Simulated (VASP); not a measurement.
RbPrSn: single point with PBE

RbPrSn:

```
Rb Pr Sn
1.0
     4.45684    0.00000    0.00000
     0.00000    4.48873    0.00000
     0.00000    0.00000    5.48461
Rb Pr Sn
1 1 1
Direct
  0.50000 0.00000 0.00000
  0.00000 0.00000 0.50000
  0.00000 0.50000 0.00000
```

The cell was generated, and may not be a known phase.

```yaml
Program: VASP 6.6.1
Task: single point
Functional: PBE
Potentials_or_basis: VASP PAW PBE potentials, release 64 (Rb_sv, Pr_3, Sn_d), 4f in core
Cutoff: 500 eV
k_mesh: 4 × 4 × 4
Occupations: gaussian, width 0.1 eV
Spin: no spin polarisation
```

```yaml
Pressure: 4.1 GPa
Band_gap_on_the_k_mesh: zero (bands 17 and 18 overlap by 0.51 eV)
```

Stress tensor (GPa, compression positive):
```
11.21  0.00  0.00
 0.00  2.92  0.00
 0.00  0.00 -1.79
```

Levels at points of the mesh, in eV from the Fermi level:
```csv
k point,band 14,band 15,band 16,band 17,band 18,band 19,band 20,band 21
"(0.00, 0.00, 0.00)",-7.40,-1.63,-0.23,-0.15,0.62,1.10,1.26,1.38
"(0.50, 0.00, 0.00)",-6.11,-1.99,-0.16,0.02,0.28,1.01,1.33,1.46
"(0.00, 0.50, 0.00)",-5.90,-2.93,-1.95,-1.05,-0.30,0.78,2.18,2.44
"(0.50, 0.50, 0.00)",-6.51,-1.42,-1.19,-1.12,1.32,1.67,1.73,2.86
"(0.00, 0.00, 0.50)",-6.99,-2.59,-0.50,-0.22,0.90,1.09,2.10,2.25
"(0.50, 0.00, 0.50)",-5.78,-2.31,-1.98,-1.04,0.52,0.75,1.02,1.16
"(0.00, 0.50, 0.50)",-6.08,-1.77,-1.46,-0.31,0.28,1.32,1.34,1.77
"(0.50, 0.50, 0.50)",-6.73,-0.78,-0.34,0.09,0.11,0.16,0.34,2.40
```

Wall time 49 s on 1 thread of Intel(R) Xeon(R) Platinum 8259CL CPU @ 2.50GHz (Skylake/Cascade Lake) (shared host), peak memory 0.26 GiB.

Caveat: the stress differs along the axes, from -2 to 11 GPa; spin-orbit coupling is left out, which moves the levels of the heavy elements; the 4f electrons are frozen in the core, so they carry no moment and show no levels. Spin polarisation is off, so any magnetic state and its effect on volume and gap are missing.
